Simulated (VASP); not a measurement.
A run of VASP 6.6.1:

The input INCAR:

```
ALGO = Normal
EDIFF = 1E-7
EDIFFG = -0.01
ENCUT = 500
GGA = PE
GGA_COMPAT = F
IBRION = 2
ISIF = 8
ISMEAR = 1
LASPH = T
LCHARG = F
LREAL = F
LWAVE = F
NELM = 120
NELMIN = 4
NSW = 80
PREC = Accurate
SIGMA = 0.1
```

KPOINTS

```
k-points
0
Gamma
  11 11 11
```

Contents of POSCAR:

```
Pt
1.0
    0.0000000000      1.9609000000      1.9609000000
    1.9609000000      0.0000000000      1.9609000000
    1.9609000000      1.9609000000      0.0000000000
Pt
1
Direct
    0.0000000000      0.0000000000      0.0000000000
```

Potentials or basis: VASP PAW PBE potentials, release 64 (Pt).

Launch:

```sh
$ cat potpaw_PBE.64/Pt/POTCAR > POTCAR
$ mpirun -np 1 vasp_std > vasp.out
```

Hardware: 1 thread of Intel Xeon 8481C, on a shared host.

Problem. How long does it take, and how much memory?

Solution. Run time: 16 s on 1 thread of Intel Xeon 8481C (shared host), peak memory 0.14 GiB. Counts: scf iterations 32, k points 56, ion steps 4.
